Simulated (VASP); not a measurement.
Write the native input for VASP 6.6.1 that does the following.

```yaml
Task: single point
Functional: r2SCAN
Potentials_or_basis: VASP PAW PBE potentials, release 64 (Tl_d)
Cutoff: 520 eV
k_mesh: 12 × 12 × 12
Occupations: fermi-dirac, width 0.1 eV
Spin: no spin polarisation
Dipole_correction: no
Further_INCAR_settings: ALGO = Normal; EDIFF = 1e-07; NBANDS = 12
```

Tl:

```xyz
1
Lattice="0.0000 2.5069 2.5069 2.5069 0.0000 2.5069 2.5069 2.5069 0.0000" Properties=species:S:1:pos:R:3 pbc="T T T"
Tl    0.0000    0.0000    0.0000
```

This isn't the form of Tl at room conditions, which is hcp.

One way to write it, as run:

POSCAR

```
Tl
1.0
    0.0000000000      2.5069067250      2.5069067250
    2.5069067250      0.0000000000      2.5069067250
    2.5069067250      2.5069067250      0.0000000000
Tl
1
Direct
    0.0000000000      0.0000000000      0.0000000000
```

INCAR.step1

```
SYSTEM = Tl
  ALGO = Normal
  EDIFF = 1E-4
  ENCUT = 520
  GGA = PE
  ISMEAR = -1
  LASPH = .TRUE.
  LCHARG = .FALSE.
  LREAL = .FALSE.
  LWAVE = .TRUE.
  NBANDS = 12
  NELM = 100
  PREC = Accurate
  SIGMA = 0.1
```

INCAR.step2

```
SYSTEM = Tl
  ALGO = Normal
  EDIFF = 1E-7
  ENCUT = 520
  ISIF = 2
  ISMEAR = -1
  ISTART = 1
  LASPH = .TRUE.
  LCHARG = .FALSE.
  LMIXTAU = .TRUE.
  LREAL = .FALSE.
  LWAVE = .FALSE.
  METAGGA = R2SCAN
  NBANDS = 12
  NELM = 100
  PREC = Accurate
  SIGMA = 0.1
```

KPOINTS

```
k-points
0
G
  12 12 12
  0 0 0
```

Potentials or basis: VASP PAW PBE potentials, release 64 (Tl_d).

Command:

```console
$ cat potpaw_PBE.64/Tl_d/POTCAR > POTCAR
$ cp INCAR.step1 INCAR
$ mpirun -np 1 vasp_std > vasp.out
$ cp INCAR.step2 INCAR
$ mpirun -np 1 vasp_std > vasp.out
```

It gave:

```
Pressure               : -1.5 GPa
Band gap on the k mesh : zero (an odd number of electrons rules out a gap without spin polarisation)
```

Caveat: the PAW data sets were made with another functional, which shifts forces and pressure a little; spin-orbit coupling is left out, which moves the levels of the heavy elements.

Run time: 2.1 min on 1 thread of AMD EPYC 9755 128-Core Processor, on a shared host, peak memory 0.14 GiB.
